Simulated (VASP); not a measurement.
# TlAgS2: single point with r2SCAN

TlAgS2:

```xyz
4
Lattice="4.0966 0.0000 0.0000 0.0000 4.0966 0.0000 0.0000 0.0000 5.9417" Properties=species:S:1:pos:R:3 pbc="T T T"
Ag    0.0000    0.0000    0.0000
S     0.0000    2.0483    1.4532
S     2.0483    0.0000    4.4885
Tl    2.0483    2.0483    2.9709
```

```yaml
Program: VASP 6.6.1
Task: single point
Functional: r2SCAN
Potentials_or_basis: VASP PAW PBE potentials, release 64 (Ag, S, Tl_d)
Cutoff: 520 eV
k_mesh: 6 × 6 × 4
Occupations: fermi-dirac, width 0.02 eV
Spin: no spin polarisation
```

| Quantity | Value |
| --- | --- |
| Pressure | 1.7 GPa |
| Largest force | 0.070 eV/Å |
| Band gap on the k mesh | zero (filled and empty bands touch) |

Forces on the atoms (eV/Å):
```
Ag   0.000  0.000  0.000
S    0.000  0.000 -0.070
S    0.000  0.000  0.070
Tl   0.000  0.000  0.000
```

Stress tensor (GPa, compression positive):
```
1.66 0.00 0.00
0.00 1.66 0.00
0.00 0.00 1.75
```

Levels at points of the mesh, in eV from the Fermi level:
| k point | band 16 | band 17 | band 18 | band 19 | band 20 | band 21 |
| --- | --- | --- | --- | --- | --- | --- |
| (0.00, 0.00, 0.00) | -0.29 | -0.21 | 0.00 | 0.00 | 3.04 | 4.06 |
| (0.50, 0.00, 0.00) | -1.90 | -1.74 | -0.45 | 1.58 | 5.07 | 5.14 |
| (0.50, 0.50, 0.00) | -2.20 | -2.20 | -1.73 | 1.98 | 3.10 | 3.10 |
| (0.00, 0.00, 0.50) | -2.24 | -0.69 | -0.69 | 1.49 | 2.86 | 4.70 |
| (0.50, 0.00, 0.50) | -1.40 | -0.76 | -0.41 | 0.43 | 3.46 | 5.86 |
| (0.50, 0.50, 0.50) | -2.64 | -2.31 | -2.05 | 2.39 | 4.77 | 4.77 |

It took 6 min on 1 thread of Intel Xeon 8259CL, on a shared host, peak memory 0.26 GiB.

Caveat: the PAW data sets were made with another functional, which shifts forces and pressure a little; spin-orbit coupling is left out, which moves the levels of the heavy elements.
